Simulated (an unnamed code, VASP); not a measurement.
Fe: VASP beside the unnamed code

```xyz
2
Lattice="2.5538 0.0000 0.0000 -1.2769 2.2116 0.0000 0.0000 0.0000 4.1703" Properties=species:S:1:pos:R:3 pbc="T T T"
Fe    0.0000    1.4744    1.0426
Fe    1.2769    0.7372    3.1277
```

Alike in both runs: task relaxation of cell and atoms; functional LDA; k mesh 14 × 14 × 8; occupations fermi-dirac, width 0.1 eV; no spin polarisation.

```csv
,VASP,unnamed code
version,VASP 6.6.1,unnamed code
potentials or method,"VASP PAW LDA potentials, release 64 (Fe), cutoff 600 eV","plane waves (420 eV) with PAW, scalar-relativistic"
valence electrons in the cell,16,32
```

|  | VASP | unnamed code | unnamed code less VASP |
| --- | --- | --- | --- |
| relaxed volume (Å³/atom) | 9.55 | 9.56 | +0.009 |
| relaxed length of the cell vector where the two differ most in proportion (Å) | 3.803 | 3.806 | +0.0023 |

The unnamed code warns that its potentials were made for another functional, while VASP's fit it. LDA's correlation is that of Perdew and Zunger in VASP and of Perdew and Wang (1992) in the unnamed code. VASP's potentials hold 16 valence electrons a cell and the unnamed code's 32, so a difference there can come from the potentials and not from the codes.

Noted on VASP's run: the volume moved by over 15 %.

Cost of the runs:

|  | VASP | unnamed code |
| --- | --- | --- |
| wall time | not given | 11 s |
| run on | 1 core | 2 threads |
| processor | Intel Xeon 8259CL | Arm Neoverse V2 |
| launch command | `mpirun -np 1 vasp_std > vasp.out` | not recorded |

Each time is that of a single run on a shared host, so it is rough. The unnamed code's time covers its whole relaxation, of 9 steps. The unnamed code was a development build.
